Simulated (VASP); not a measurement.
Here is a VASP 6.6.1 calculation.

POSCAR

```
TiPt3
1.0
    3.8970000000      0.0000000000      0.0000000000
    0.0000000000      3.8970000000      0.0000000000
    0.0000000000      0.0000000000      3.8970000000
Ti Pt
1 3
Direct
    0.0000000000      0.0000000000      0.0000000000
    0.0000000000      0.5000000000      0.5000000000
    0.5000000000      0.0000000000      0.5000000000
    0.5000000000      0.5000000000      0.0000000000
```

Contents of INCAR.step1:

```
PREC = Accurate ; ENCUT = 550
ISMEAR = 1 ; SIGMA = 0.05
LREAL = False ; LASPH = True
NELM = 120 ; NBANDS = 29
GGA = PE ; ALGO = Normal
EDIFF = 1E-5 ; LWAVE = True
LCHARG = False ; GGA_COMPAT = False
```

Contents of INCAR.step2:

```
PREC = Accurate ; ENCUT = 550
EDIFF = 1E-6 ; ISMEAR = 1
SIGMA = 0.05 ; LREAL = False
LASPH = True ; NELM = 120
ALGO = Normal ; ISIF = 2
LWAVE = False ; LCHARG = False
METAGGA = R2SCAN ; LMIXTAU = True
NBANDS = 29 ; ISTART = 1
GGA_COMPAT = False
```

The input KPOINTS:

```
regular mesh
0
Gamma
  5 5 5
```

Potentials or basis: VASP PAW PBE potentials, release 64 (Ti_sv, Pt).

Launch:

```sh
$ cat potpaw_PBE.64/Ti_sv/POTCAR potpaw_PBE.64/Pt/POTCAR > POTCAR
$ cp INCAR.step1 INCAR
$ mpirun -np 1 vasp_std > vasp.out
$ cp INCAR.step2 INCAR
$ mpirun -np 1 vasp_std > vasp.out
```

(1) Predict the band gap on the k mesh.

(2) Predict the pressure.

Results:

(1) zero (bands 21 and 22 overlap by 1.54 eV).

(2) 5.6 GPa.

Caveat: the cell stands under pressure; the PAW data sets were made with another functional, which shifts forces and pressure a little; spin-orbit coupling is left out, which moves the levels of the heavy elements.

Run time: the r2SCAN single point behind this (4 atoms in its input) took 1.9 min of wall time on one MPI rank of Intel Xeon 8481C. The host was shared with other jobs.
